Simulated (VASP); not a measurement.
# NaI (Fm-3m) in VASP: elastic constants with PBEsol

Aim: the elastic constants of NaI with PBEsol.

Program: VASP 6.6.1. These are calculated values, not measurements. Logs are shortened: lines on timing, memory, paths and dates and some standing lists are left out, and cuts for length are marked.

### 1 The cell of the first run

It takes space group Fm-3m (No. 225, cubic). Conventional cell: a = 6.473 Å, b = 6.473 Å, c = 6.473 Å, α = 90.00°, β = 90.00°, γ = 90.00°. Na (site symmetry m-3m) has 6 I at 3.24 Å within 4.3 Å. Within 4.3 Å of I (site symmetry m-3m) lie 6 Na at 3.24 Å.

### 2 Elastic constants, PBEsol

File INCAR:

```
ALGO = Normal ; EDIFF = 1E-8
ENCUT = 600 ; GGA = PS
IBRION = 6 ; ISIF = 3
ISMEAR = 0 ; LASPH = T
LCHARG = F ; LREAL = F
LWAVE = F ; NBANDS = 14
NELM = 80 ; NFREE = 2
NSW = 1 ; POTIM = 0.015
PREC = Accurate ; SIGMA = 0.01
```

File KPOINTS:

```
k-points
0
Gamma
  6 6 6
```

File POSCAR:

```
NaI
1.0
    0.0000000000      3.2364000000      3.2364000000
    3.2364000000      0.0000000000      3.2364000000
    3.2364000000      3.2364000000      0.0000000000
Na I
1 1
Direct
    0.0000000000      0.0000000000      0.0000000000
    0.5000000000      0.5000000000      0.5000000000
```

Potentials or basis: VASP PAW PBE potentials, release 64 (Na_pv, I).

Command:

```console
$ cat potpaw_PBE.64/Na_pv/POTCAR potpaw_PBE.64/I/POTCAR > POTCAR
$ mpirun -np 1 vasp_std > vasp.out
```

OUTCAR:

```text
EDIFF = 1E-8
   ENCUT = 600
   GGA = PS
   IBRION = 6
   ISIF = 3
   ISMEAR = 0
   LASPH = T
   LREAL = F
   NELM = 80
   NFREE = 2
   NSW = 1
   POTIM = 0.015
   PREC = Accurate

 ion  position               nearest neighbor table
   1  0.000  0.000  0.000-
   2  0.500  0.500  0.500-

  LATTYP: Found a face centered cubic cell.
 ALAT       =     6.4728000000

  Lattice vectors:

 A1 = (   0.0000000000,   3.2364000000,   3.2364000000)
 A2 = (   3.2364000000,   0.0000000000,   3.2364000000)
 A3 = (   3.2364000000,   3.2364000000,   0.0000000000)

Analysis of symmetry for initial positions (statically):
=====================================================================
 Subroutine PRICEL returns:
 Original cell was already a primitive cell.

 Routine SETGRP: Setting up the symmetry group for a
 face centered cubic supercell.

 Subroutine GETGRP returns: Found 48 space group operations
 (whereof 48 operations were pure point group operations)
 out of a pool of 48 trial point group operations.

The static configuration has the point symmetry O_h .

Analysis of symmetry for dynamics (positions and initial velocities):
=====================================================================
 Subroutine PRICEL returns:
 Original cell was already a primitive cell.

 Routine SETGRP: Setting up the symmetry group for a
 face centered cubic supercell.

 Subroutine GETGRP returns: Found 48 space group operations
 (whereof 48 operations were pure point group operations)
 out of a pool of 48 trial point group operations.

The dynamic configuration has the point symmetry O_h .

 Subroutine INISYM returns: Found 48 space group operations
 (whereof 48 operations are pure point group operations),
 and found     1 'primitive' translations

----------------------------------------------------------------------------------------

                                     Primitive cell

  volume of cell :      67.7980

  direct lattice vectors                    reciprocal lattice vectors
     0.000000000  3.236400000  3.236400000    -0.154492646  0.154492646  0.154492646
     3.236400000  0.000000000  3.236400000     0.154492646 -0.154492646  0.154492646
     3.236400000  3.236400000  0.000000000     0.154492646  0.154492646 -0.154492646

  length of vectors
     4.576960773  4.576960773  4.576960773     0.267589113  0.267589113  0.267589113

  position of ions in fractional coordinates (direct lattice)
     0.000000000  0.000000000  0.000000000
     0.500000000  0.500000000  0.500000000

  ion indices of the primitive-cell ions
   primitive index   ion index
                 1           1
                 2           2

----------------------------------------------------------------------------------------

 KPOINTS: k-points

Automatic generation of k-mesh.
 Grid dimensions read from file:
 generate k-points for:    6    6    6

 Generating k-lattice:

  Cartesian coordinates                     Fractional coordinates (reciprocal lattice)
    -0.025748774  0.025748774  0.025748774     0.166666667  0.000000000  0.000000000
     0.025748774 -0.025748774  0.025748774     0.000000000  0.166666667  0.000000000
     0.025748774  0.025748774 -0.025748774     0.000000000  0.000000000  0.166666667

  Length of vectors
     0.044598185  0.044598185  0.044598185

[... 100 lines left out ...]
  --------------------------------------------------------------------------------------
  -------------------------------------------------------------------------------------
  Total       -0.2050885     -0.2050885     -0.2050885      0.0000000     -0.0000000     -0.0000000
  in kB       -4.8465804     -4.8465804     -4.8465804      0.0000000     -0.0000000     -0.0000000
  external PRESSURE =      -4.8465804 kB  Pullay stress =       0.0000000 kB
[... 89 lines left out ...]
  FREE ENERGIE OF THE ION-ELECTRON SYSTEM (eV)
  ---------------------------------------------------
  free  energy   TOTEN  =        -5.6682937129 eV

  energy  without entropy=       -5.6682937129  energy(sigma->0) =       -5.66829371

[... ionic steps 4 to 14 ...]

--------------------------------------- Ionic step       15  -------------------------------------------

 number of electron      13.9999998 magnetization

------------------------ aborting loop because EDIFF is reached ----------------------------------------
[... 67 lines left out ...]
--------------------------------------- Ionic step       17  -------------------------------------------

 number of electron      13.9999994 magnetization

 Free energy of the ion-electron system (eV)
  ---------------------------------------------------
  ext. energy  EPLUGINS =         0.00000000
  ---------------------------------------------------
  free energy    TOTEN  =        -5.66667879 eV

  energy without entropy =       -5.66667879  energy(sigma->0) =       -5.66667879

 E-fermi :   0.8497     XC(G=0):  -7.8447

 val. band max:        0.7177036722   @ k =   0.0000   0.0000   0.0000
 cond. band min:       4.2236752117   @ k =   0.0000   0.0000   0.0000
 fundamental gap:      3.5059715395
 Fermi energy:         0.8496679644

 k-point     1 :       0.0000    0.0000    0.0000
  band No.  band energies     occupation
      1     -21.5278      2.00000
      2     -21.5278      2.00000
      3     -21.5278      2.00000
      4     -10.3391      2.00000
      5       0.7176      2.00000
      6       0.7177      2.00000
      7       0.7177      2.00000
      8       4.2237      0.00000
      9       8.5633      0.00000
     10       8.5633      0.00000
     11       8.5633      0.00000
     12      10.4343      0.00000
     13      10.4345      0.00000
     14      10.9539      0.00000
[... 377 lines left out ...]
      1     -21.5313      2.00000
      2     -21.5308      2.00000
      3     -21.5287      2.00000
      4      -9.9587      2.00000
      5      -0.8756      2.00000
      6      -0.7580      2.00000
      7       0.2068      2.00000
      8       6.2085      0.00000
      9       7.7440      0.00000
     10       8.7621      0.00000
     11       9.3669      0.00000
     12      10.5679      0.00000
     13      11.4343      0.00000
     14      14.5313      0.00000

 [... further k-points ...]

------------------------ aborting loop because EDIFF is reached ----------------------------------------

  FORCE on cell =-STRESS in cart. coord.  units (eV):
  Direction    XX          YY          ZZ          XY          YZ          ZX
  --------------------------------------------------------------------------------------
  -------------------------------------------------------------------------------------
  Total       -0.2032444     -0.2049809     -0.2049809     -0.0000000      0.0000000      0.0000000
  in kB       -4.8029992     -4.8440371     -4.8440371     -0.0000000      0.0000000      0.0000000
  external PRESSURE =      -4.8303578 kB  Pullay stress =       0.0000000 kB
[... 17 lines left out ...]
  FREE ENERGIE OF THE ION-ELECTRON SYSTEM (eV)
  ---------------------------------------------------
  free  energy   TOTEN  =        -5.6666787893 eV

  energy  without entropy=       -5.6666787893  energy(sigma->0) =       -5.66667879

 INTERNAL STRAIN TENSORS FROM STRAINED CELLS
 ============================================

 INTERNAL STRAIN TENSOR FOR ION    1 for displacements in x,y,z  (eV/Angst):
          X           Y           Z          XY          YZ          ZX
  --------------------------------------------------------------------------------
  x    -0.00000    -0.00000    -0.00000     0.00000    -0.00000    -0.00000
  y    -0.00000     0.00000    -0.00000    -0.00000     0.00000     0.00000
  z     0.00000     0.00000    -0.00000     0.00000    -0.00000    -0.00000

 INTERNAL STRAIN TENSORS FROM DISPLACED ATOMS
 ============================================

 INTERNAL STRAIN TENSOR FOR ION    1 for displacements in x,y,z  (eV/Angst):
          X           Y           Z          XY          YZ          ZX
  --------------------------------------------------------------------------------
  x     0.00000     0.00000     0.00000     0.00000     0.00000     0.00000
  y     0.00000     0.00000     0.00000     0.00000     0.00000     0.00000
  z     0.00000     0.00000     0.00000     0.00000     0.00000     0.00000

 INTERNAL STRAIN TENSOR FOR ION    2 for displacements in x,y,z  (eV/Angst):
          X           Y           Z          XY          YZ          ZX
  --------------------------------------------------------------------------------
  x     0.00000     0.00000     0.00000     0.00000     0.00000     0.00000
  y     0.00000     0.00000     0.00000     0.00000     0.00000     0.00000
  z     0.00000     0.00000     0.00000     0.00000     0.00000     0.00000

 Eigenvectors and eigenvalues of the dynamical matrix
 ----------------------------------------------------

   1 f  =    3.245921 THz    20.394725 2PiTHz  108.272279 cm-1    13.424046 meV
             X         Y         Z           dx          dy          dz
      0.000000  0.000000  0.000000    -0.919262    0.000000    0.000000
      3.236400  3.236400  3.236400     0.393647    0.000000    0.000000
[... 21 lines left out ...]
   6 f/i=    0.007113 THz     0.044690 2PiTHz    0.237252 cm-1     0.029416 meV
             X         Y         Z           dx          dy          dz
      0.000000  0.000000  0.000000     0.000000    0.315397    0.235547
      3.236400  3.236400  3.236400     0.000000    0.736530    0.550060

--------------------------------------------------------------------------------------------------------

 ELASTIC MODULI CONTR FROM IONIC RELAXATION (kBar)
 Direction    XX          YY          ZZ          XY          YZ          ZX
 --------------------------------------------------------------------------------
 XX           0.0000      0.0000      0.0000      0.0000      0.0000      0.0000
 YY           0.0000      0.0000      0.0000      0.0000      0.0000      0.0000
 ZZ           0.0000      0.0000      0.0000      0.0000      0.0000      0.0000
 XY           0.0000      0.0000      0.0000      0.0000      0.0000      0.0000
 YZ           0.0000      0.0000      0.0000      0.0000      0.0000      0.0000
 ZX           0.0000      0.0000      0.0000      0.0000      0.0000      0.0000
 --------------------------------------------------------------------------------

 TOTAL ELASTIC MODULI (kBar)
 Direction    XX          YY          ZZ          XY          YZ          ZX
 --------------------------------------------------------------------------------
 XX         309.9517     72.1251     72.1251      0.0000      0.0000     -0.0000
 YY          72.1251    309.9517     72.1251      0.0000      0.0000      0.0000
 ZZ          72.1251     72.1251    309.9517      0.0000      0.0000      0.0000
 XY           0.0000      0.0000      0.0000     65.8461      0.0000      0.0000
 YZ           0.0000      0.0000      0.0000      0.0000     65.8461      0.0000
 ZX          -0.0000      0.0000      0.0000      0.0000      0.0000     65.8461
 --------------------------------------------------------------------------------
```

Wall time 10 min (1 thread of AMD EPYC 7R13 (Zen 3), shared host); peak memory 0.29 GiB.

What came out:

```yaml
Elastic_constants_C11_C12_C44: 31, 7, 7 GPa
Voigt_bulk_modulus: 15 GPa
Highest_phonon_frequency_at_Γ_LO-TO_splitting_left_out: 108 cm⁻¹
```

Phonon frequencies in cm⁻¹ (negative: imaginary):
| q point | frequencies |
| --- | --- |
| (0.000, 0.000, 0.000) | 0 0 0 108 108 108 |

Elastic tensor in Voigt notation (GPa, in the Cartesian axes of the cell as first typed):
```
31  7  7  0  0  0
 7 31  7  0  0  0
 7  7 31  0  0  0
 0  0  0  7  0  0
 0  0  0  0  7  0
 0  0  0  0  0  7
```

Clamped-ion elastic tensor (GPa):
```
31  7  7  0  0  0
 7 31  7  0  0  0
 7  7 31  0  0  0
 0  0  0  7  0  0
 0  0  0  0  7  0
 0  0  0  0  0  7
```

Note on the elastic constants: the cell is under a tension of 0.48 GPa (a pressure of −0.48 GPa), the mean of the first three numbers on OUTCAR's first "in kB" line. By the convention of its IBRION = 6 tables, VASP leaves the pressure out of the nine constants of the upper-left block (C11, C12, …, C33). The slopes of stress against strain, which give the moduli and decide stability, include it. So 0.48 GPa was taken from those nine, and the others, such as C44, are unchanged. The table in the OUTCAR excerpt is as VASP printed it.

Caveat: the PAW data sets were made with another functional, which shifts forces and pressure a little; spin-orbit coupling is left out, which moves the levels of the heavy elements.
